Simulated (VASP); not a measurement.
Here is a VASP 6.6.1 calculation.

File INCAR:

```
ALGO = Normal
EDIFF = 1E-6
ENCUT = 500
GGA = PE
GGA_COMPAT = F
ISIF = 2
ISMEAR = 0
LASPH = T
LCHARG = T
LELF = T
LREAL = F
LVHAR = T
LWAVE = F
NBANDS = 21
NELM = 120
PREC = Accurate
SIGMA = 0.1
```

KPOINTS

```
k-points
0
Gamma
  12 12 8
```

Contents of POSCAR:

```
Si
1.0
    2.2131439266     -3.8332777254      0.0000000000
   -4.4262878533      0.0000000000      0.0000000000
    0.0000000000      0.0000000000     -5.2178359546
Si
6
Direct
    0.0000000000      1.0000000000      0.5000000000
    0.0000000000      1.0000000000      0.0000000000
    0.3333333333      0.6666666667      0.2500000000
    0.3333333333      0.6666666667      0.7500000000
    0.6666666667      0.3333333333      0.2500000000
    0.6666666667      0.3333333333      0.7500000000
```

Potentials or basis: VASP PAW PBE potentials, release 64 (Si).

Run with:

```bash
$ cat potpaw_PBE.64/Si/POTCAR > POTCAR
$ mpirun -np 1 vasp_std > vasp.out
```

Question: Estimate the band gap on the k mesh.

Answer: Zero (bands 12 and 13 overlap by 4.54 eV).

Question: Estimate the pressure.

Answer: 0.0 GPa.

The PBE single point behind this (6 atoms in its input) took 74 s on one MPI rank of Intel Xeon 8259CL. The host was shared with other jobs.
